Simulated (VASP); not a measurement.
## TiSi16 (a cell with a defect): relaxation of the atoms with PBE+D3(BJ)

The system is TiSi16 (a cell with a defect).

```
Si Ti
1.0
     0.00000    5.43000    5.43000
     5.43000    0.00000    5.43000
     5.43000    5.43000    0.00000
Si Ti
16 1
Direct
  0.00000 0.00000 0.00000
  0.12500 0.12500 0.12500
  0.00000 0.00000 0.50000
  0.12500 0.12500 0.62500
  0.00000 0.50000 0.00000
  0.12500 0.62500 0.12500
  0.00000 0.50000 0.50000
  0.12500 0.62500 0.62500
  0.50000 0.00000 0.00000
  0.62500 0.12500 0.12500
  0.50000 0.00000 0.50000
  0.62500 0.12500 0.62500
  0.50000 0.50000 0.00000
  0.62500 0.62500 0.12500
  0.50000 0.50000 0.50000
  0.62500 0.62500 0.62500
  0.74829 0.25349 0.25112
```

```json
{
 "Program": "VASP 6.6.1",
 "Task": "relaxation of the atoms",
 "Functional": "PBE",
 "Dispersion": "D3(BJ)",
 "Potentials or basis": "VASP PAW PBE potentials, release 64 (Si, Ti_sv)",
 "Cutoff": "520 eV",
 "k mesh": "2 × 2 × 2",
 "Occupations": "gaussian, width 0.05 eV",
 "Spin": "no spin polarisation",
 "Dipole correction": "no",
 "Further INCAR settings": "LREAL = Auto; ALGO = Normal; EDIFF = 1e-07; IBRION = 2; EDIFFG = -0.03; NSW = 80"
}
```

```json
{
  "Energy gained by relaxing": "22.2 meV/atom",
  "Ionic steps": "6",
  "Pressure after relaxing": "0.9 GPa",
  "Largest force after relaxing": "0.011 eV/Å",
  "Band gap on the k mesh": "zero (bands 38 and 39 overlap by 0.43 eV)",
  "Dispersion energy per atom": "-0.343 eV"
}
```

Forces on the atoms (eV/Å):
```
Si  -0.011  0.001  0.001
Si   0.001  0.002  0.003
Si   0.003  0.009 -0.002
Si  -0.005  0.002 -0.003
Si   0.005 -0.004  0.006
Si  -0.007 -0.003  0.002
Si   0.000  0.000  0.000
Si   0.002  0.007  0.005
Si  -0.007  0.000 -0.003
Si   0.003 -0.002  0.000
Si   0.004  0.002 -0.009
Si   0.004  0.001 -0.001
Si   0.006 -0.007  0.005
Si   0.003  0.000  0.001
Si   0.005 -0.002  0.002
Si   0.001 -0.005 -0.007
Ti  -0.008  0.000  0.000
```

Step by step:
```
step  energy change (eV)  largest force (eV/Å)  pressure (GPa)
   1              0.0000                1.9382            1.88
   2             -0.3726                0.3109            0.91
   3             -0.3731                0.2301            0.93
   4             -0.3774                0.1012            0.93
   5             -0.3774                0.0894            0.93
   6             -0.3782                0.0108            0.93
```

Final structure:
```xyz
17
Lattice="0.0000 5.4300 5.4300 5.4300 0.0000 5.4300 5.4300 5.4300 0.0000" Properties=species:S:1:pos:R:3 pbc="T T T"
Si   10.8258    5.4302    5.4304
Si    1.3141    1.4013    1.4014
Si    8.1459    2.7502    5.4296
Si    4.0892    4.0568    1.3735
Si    8.1463    5.4290    2.7508
Si    4.0897    1.3734    4.0569
Si    5.4297    2.7150    2.7149
Si    6.7718    4.0555    4.0561
Si    0.0051    2.7144    2.7170
Si    1.3147    4.0293    4.0295
Si    8.1461    5.4307    8.1101
Si    4.1181    6.8328    4.0273
Si    8.1466    8.1095    5.4313
Si    4.1195    4.0257    6.8343
Si    5.4664    5.4295    5.4306
Si    6.7720    6.8040    6.8046
Ti    2.7189    5.4295    5.4315
```

Levels at points of the mesh, in eV from the Fermi level:
```tsv
k point	band 33	band 34	band 35	band 36	band 37	band 38	band 39	band 40	band 41	band 42
(0.00, 0.00, 0.00)	-1.72	-0.99	-0.99	-0.99	-0.41	-0.40	-0.40	-0.10	-0.10	0.25
(0.50, 0.00, 0.00)	-1.97	-1.97	-1.37	-1.36	-0.28	0.03	0.03	0.44	0.44	0.81
(0.00, 0.50, 0.00)	-1.97	-1.97	-1.36	-1.36	-0.28	0.03	0.03	0.44	0.44	0.80
(0.00, 0.00, 0.50)	-1.97	-1.97	-1.37	-1.36	-0.28	0.03	0.04	0.44	0.44	0.80
(0.50, 0.50, 0.50)	-1.97	-1.97	-1.37	-1.37	-0.28	0.03	0.03	0.44	0.45	0.81
(0.50, 0.50, 0.00)	-2.46	-2.00	-2.00	-1.88	-0.70	-0.04	0.57	0.57	1.11	1.33
(0.00, 0.50, 0.50)	-2.46	-2.00	-2.00	-1.88	-0.70	-0.04	0.57	0.57	1.11	1.33
(0.50, 0.00, 0.50)	-2.46	-2.00	-2.00	-1.88	-0.70	-0.04	0.57	0.57	1.11	1.33
```

It took 24 min on 1 thread of Intel(R) Xeon(R) Processor (Emerald Rapids) (shared host), peak memory 0.57 GiB.

Caveat: the k points lie up to 0.50 Å⁻¹ apart.
